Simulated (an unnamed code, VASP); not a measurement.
## W3C in VASP and in the unnamed code

```xyz
4
Lattice="2.7318 0.0000 0.0000 -0.9106 2.5755 0.0000 0.0000 0.0000 21.3159" Properties=species:S:1:pos:R:3 pbc="T T T"
W     0.9106    1.2878    4.0000
W     0.0000    0.0000    6.1580
W     0.9106    1.2878    8.3159
C     0.9106    1.2878   10.8459
```

Alike in both runs: task single point; functional PBEsol; k mesh 10 × 10 × 1; occupations gaussian, width 0.1 eV; no spin polarisation.

|  | VASP | unnamed code |
| --- | --- | --- |
| version | VASP 6.6.1 | unnamed code |
| potentials or method | VASP PAW PBE potentials, release 64 (W_sv, C) | scalar-relativistic, plane waves, PAW |
| plane-wave cutoff (eV) | 520 | 420 |
| valence electrons in the cell | 46 | 46 |

The unnamed code gave:

```
gap on the k mesh at the Fermi level (eV)  : none
rms of the force components (eV/Å)         : 1.293
work function, face that differs most (eV) : 4.88
```

Question: What did VASP give for the same quantities?

Answer: gap on the k mesh at the Fermi level (eV): none; rms of the force components (eV/Å): 1.299; work function, face that differs most (eV): 4.88.

VASP's potentials were made for PBE, not for PBEsol. Atom by atom the forces differ by 0.016 eV/Å (rms over components). A gap of «none» marks a metal or a gap that the smearing closes.

Neither program's run includes spin-orbit coupling.

How long it took:

|  | VASP | unnamed code |
| --- | --- | --- |
| wall time | not given | 19 s |
| run on | 1 core | 1 thread |
| processor | Intel Xeon 8259CL | Intel Xeon Platinum 8375C (Ice Lake) |
| launch command | `mpirun -np 1 vasp_std > vasp.out` | `dft run input.yaml --threads 1 --pin off --max-ram 3072MiB --backend cpu --events-out ev --progress --plain --runs-dir out` |

Each time is that of a single run on a host shared with other jobs, which can slow it. A time includes anything else that the run computed. The unnamed code was a development build.
